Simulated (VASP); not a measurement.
# Si8C7 (a cell with a defect) in VASP: single point with PBE+D3(BJ)

Aim: the single point of Si8C7 (a cell with a defect) with PBE+D3(BJ).

All numbers are computed with VASP 6.6.1; they aren't measurements. Logs are shortened: lines on timing, memory, paths and dates and some standing lists are left out, and cuts for length are marked.

## Step 1: The cell of the first run

The cell holds a defect, 15 atoms: a = 6.163 Å, b = 6.163 Å, c = 6.163 Å, α = 60.00°, β = 60.00°, γ = 60.00°.

## Step 2: Single point, PBE+D3(BJ)

Input file INCAR:

```
PREC = Accurate
ENCUT = 520
EDIFF = 1E-6
ISMEAR = -1
SIGMA = 0.02
LREAL = False
LASPH = True
NELM = 120
ALGO = Normal
ISIF = 2
LWAVE = False
LCHARG = False
GGA = PE
IVDW = 12
NBANDS = 43
GGA_COMPAT = False
```

Input file KPOINTS:

```
regular mesh
0
Gamma
  2 2 2
```

Input file POSCAR:

```
Si8C7
1.0
    0.0000000000      4.3580000000      4.3580000000
    4.3580000000      0.0000000000      4.3580000000
    4.3580000000      4.3580000000      0.0000000000
Si C
8 7
Direct
    0.0000000000      0.0000000000      0.0000000000
    0.0000000000      0.0000000000      0.5000000000
    0.0000000000      0.5000000000      0.0000000000
    0.0000000000      0.5000000000      0.5000000000
    0.5000000000      0.0000000000      0.0000000000
    0.5000000000      0.0000000000      0.5000000000
    0.5000000000      0.5000000000      0.0000000000
    0.5000000000      0.5000000000      0.5000000000
    0.1250000000      0.1250000000      0.6250000000
    0.1250000000      0.6250000000      0.1250000000
    0.1250000000      0.6250000000      0.6250000000
    0.6250000000      0.1250000000      0.1250000000
    0.6250000000      0.1250000000      0.6250000000
    0.6250000000      0.6250000000      0.1250000000
    0.6250000000      0.6250000000      0.6250000000
```

Potentials or basis: VASP PAW PBE potentials, release 64 (Si, C).

Launch:

```sh
> cat potpaw_PBE.64/Si/POTCAR potpaw_PBE.64/C/POTCAR > POTCAR
> mpirun -np 1 vasp_std > vasp.out
```

OUTCAR:

```text
PREC = Accurate
   ENCUT = 520
   EDIFF = 1E-6
   ISMEAR = -1
   LREAL = False
   LASPH = True
   NELM = 120
   ISIF = 2
   GGA = PE
   IVDW = 12
 IVDW          = 12

 ion  position               nearest neighbor table
   1  0.000  0.000  0.000-   9 1.89  10 1.89  12 1.89   2 3.08   3 3.08   5 3.08   2 3.08   4 3.08
                             6 3.08   3 3.08   4 3.08   7 3.08   5 3.08   6 3.08   7 3.08
   2  0.000  0.000  0.500-  11 1.89  13 1.89   9 1.89   1 3.08   4 3.08   6 3.08   1 3.08   3 3.08
                             5 3.08   3 3.08   4 3.08   8 3.08   5 3.08   6 3.08   8 3.08
   3  0.000  0.500  0.000-  11 1.89  14 1.89  10 1.89   1 3.08   4 3.08   7 3.08   2 3.08   4 3.08
                             8 3.08   1 3.08   2 3.08   5 3.08   5 3.08   7 3.08   8 3.08
   4  0.000  0.500  0.500-   9 1.89  10 1.89  15 1.89  11 1.89   3 3.08   8 3.08   2 3.08   1 3.08
                             3 3.08   7 3.08   1 3.08   2 3.08   6 3.08   6 3.08   7 3.08   8 3.08
   5  0.500  0.000  0.000-  13 1.89  14 1.89  12 1.89   1 3.08   6 3.08   7 3.08   2 3.08   6 3.08
                             8 3.08   3 3.08   7 3.08   8 3.08   1 3.08   2 3.08   3 3.08
   6  0.500  0.000  0.500-   9 1.89  12 1.89  15 1.89  13 1.89   5 3.08   8 3.08   2 3.08   1 3.08
                             5 3.08   7 3.08   4 3.08   7 3.08   8 3.08   1 3.08   2 3.08   4 3.08
   7  0.500  0.500  0.000-  10 1.89  12 1.89  15 1.89  14 1.89   5 3.08   8 3.08   3 3.08   4 3.08
                             6 3.08   8 3.08   1 3.08   5 3.08   6 3.08   1 3.08   3 3.08   4 3.08
   8  0.500  0.500  0.500-  11 1.89  13 1.89  14 1.89  15 1.89   6 3.08   7 3.08   4 3.08   3 3.08
                             5 3.08   7 3.08   2 3.08   5 3.08   6 3.08   2 3.08   3 3.08   4 3.08
   9  0.125  0.125  0.625-   1 1.89   4 1.89   6 1.89   2 1.89
  10  0.125  0.625  0.125-   1 1.89   4 1.89   7 1.89   3 1.89
  11  0.125  0.625  0.625-   2 1.89   3 1.89   8 1.89   4 1.89
  12  0.625  0.125  0.125-   1 1.89   6 1.89   7 1.89   5 1.89
  13  0.625  0.125  0.625-   2 1.89   5 1.89   8 1.89   6 1.89
  14  0.625  0.625  0.125-   3 1.89   5 1.89   8 1.89   7 1.89
  15  0.625  0.625  0.625-   4 1.89   6 1.89   7 1.89   8 1.89

  LATTYP: Found a face centered cubic cell.
 ALAT       =     8.7160000000

  Lattice vectors:

 A1 = (   0.0000000000,   4.3580000000,   4.3580000000)
 A2 = (   4.3580000000,   0.0000000000,   4.3580000000)
 A3 = (   4.3580000000,   4.3580000000,   0.0000000000)

Analysis of symmetry for initial positions (statically):
=====================================================================
 Subroutine PRICEL returns:
 Original cell was already a primitive cell.

 Routine SETGRP: Setting up the symmetry group for a
 face centered cubic supercell.

 Subroutine GETGRP returns: Found 24 space group operations
 (whereof  6 operations were pure point group operations)
 out of a pool of 48 trial point group operations.

The static configuration has the point symmetry C_3v.
 The point group associated with its full space group is T_d .

Analysis of symmetry for dynamics (positions and initial velocities):
[... 145 lines left out ...]
   LEPSILON=     F    determine dielectric tensor
   LRPA    =     F    only Hartree local field effects (RPA)
 non-spin polarized calculation
  energy-cutoff  :      520.00
  volume of cell :      165.54
 maximum number of plane-waves:      4477
 NGX is ok and might be reduce to    48

 number of electron      60.0000007 magnetization

 Free energy of the ion-electron system (eV)
  ---------------------------------------------------
  ext. energy  EPLUGINS =         0.00000000
  ---------------------------------------------------
  free energy    TOTEN  =      -107.97724435 eV

  energy without entropy =     -107.97031288  energy(sigma->0) =     -107.97377861

 E-fermi :   9.2102     XC(G=0): -11.1776

 val. band max:        7.8106393283   @ k =   0.5000   0.0000   0.0000
 cond. band min:       9.2101980935   @ k =   0.0000   0.0000   0.0000
 fundamental gap:      1.3995587652
 Fermi energy:         9.2101980935

 k-point     1 :       0.0000    0.0000    0.0000
  band No.  band energies     occupation
      1      -7.4531      2.00000
      2      -4.1667      2.00000
      3      -4.1667      2.00000
      4      -4.1667      2.00000
      5      -3.3486      2.00000
      6      -2.7333      2.00000
[... 124 lines left out ...]
     41      14.4131      0.00000
     42      15.0795      0.00000
 [bands above 42 left out]

------------------------ aborting loop because EDIFF is reached ----------------------------------------

 Edisp (eV)   -4.46408

 E8    (eV) :    -1.6915

  FORCE on cell =-STRESS in cart. coord.  units (eV):
  Direction    XX          YY          ZZ          XY          YZ          ZX
  --------------------------------------------------------------------------------------
  -------------------------------------------------------------------------------------
  Total      -3.40501    -3.40501    -3.40501     0.00000     0.00000    -0.00000
  in kB     -32.95618   -32.95618   -32.95618     0.00000     0.00000    -0.00000
  external pressure =      -32.96 kB  Pullay stress =        0.00 kB

 VOLUME and BASIS-vectors are now :
 -----------------------------------------------------------------------------
  energy-cutoff  :      520.00
  volume of cell :      165.54
      direct lattice vectors                 reciprocal lattice vectors
     0.000000000  4.358000000  4.358000000    -0.114731528  0.114731528  0.114731528
     4.358000000  0.000000000  4.358000000     0.114731528 -0.114731528  0.114731528
     4.358000000  4.358000000  0.000000000     0.114731528  0.114731528 -0.114731528

 POSITION                                       TOTAL-FORCE (eV/Angst)
 -----------------------------------------------------------------------------------
      0.00000      0.00000      0.00000         0.011667      0.011667      0.011667
      2.17900      2.17900      0.00000        -0.011667     -0.011667      0.011667
      2.17900      0.00000      2.17900        -0.011667      0.011667     -0.011667
      4.35800      2.17900      2.17900         0.189269     -0.189269     -0.189269
      0.00000      2.17900      2.17900         0.011667     -0.011667     -0.011667
      2.17900      4.35800      2.17900        -0.189269      0.189269     -0.189269
      2.17900      2.17900      4.35800        -0.189269     -0.189269      0.189269
      4.35800      4.35800      4.35800         0.189269      0.189269      0.189269
      3.26850      3.26850      1.08950        -0.000000     -0.000000      0.467796
      3.26850      1.08950      3.26850        -0.000000      0.467796     -0.000000
      5.44750      3.26850      3.26850        -0.467796     -0.000000     -0.000000
      1.08950      3.26850      3.26850         0.467796     -0.000000     -0.000000
      3.26850      5.44750      3.26850        -0.000000     -0.467796     -0.000000
      3.26850      3.26850      5.44750        -0.000000     -0.000000     -0.467796
      5.44750      5.44750      5.44750        -0.000000     -0.000000     -0.000000
 -----------------------------------------------------------------------------------
    total drift:                                0.000001      0.000001      0.000001

  FREE ENERGIE OF THE ION-ELECTRON SYSTEM (eV)
  ---------------------------------------------------
  free  energy   TOTEN  =      -112.4413275952 eV

  energy  without entropy=     -112.4343961233  energy(sigma->0) =     -112.43786186
```

stdout:

```text
POSCAR found type information on POSCAR SiC
 POSCAR found :  2 types and      15 ions
 scaLAPACK will be used
 LDA part: xc-table for (Slater+PW92), standard interpolation
 POSCAR, INCAR and KPOINTS ok, starting setup
 FFT: planning ... GRIDC
 FFT: planning ... GRID_SOFT
 FFT: planning ... GRID
 WAVECAR not read
 entering main loop
```

Run time: 33 s. Hardware: 1 thread of AMD EPYC 7R13 (Zen 3), shared host; peak memory 0.28 GiB.

Results:

```
Free energy                : -112.4413 eV
Pressure                   : -3.3 GPa
Largest force              : 0.468 eV/Å
Band gap on the k mesh     : zero (filled and empty bands touch)
Dispersion energy per atom : -0.298 eV
```

Forces on the atoms (eV/Å):
```
Si   0.012  0.012  0.012
Si  -0.012 -0.012  0.012
Si  -0.012  0.012 -0.012
Si   0.189 -0.189 -0.189
Si   0.012 -0.012 -0.012
Si  -0.189  0.189 -0.189
Si  -0.189 -0.189  0.189
Si   0.189  0.189  0.189
C    0.000  0.000  0.468
C    0.000  0.468  0.000
C   -0.468  0.000  0.000
C    0.468  0.000  0.000
C    0.000 -0.468  0.000
C    0.000  0.000 -0.468
C    0.000  0.000  0.000
```

Caveat: the k points lie up to 0.62 Å⁻¹ apart; three body term missing.

The gap in the log of VASP goes by the Fermi energy; the results here count the filled bands.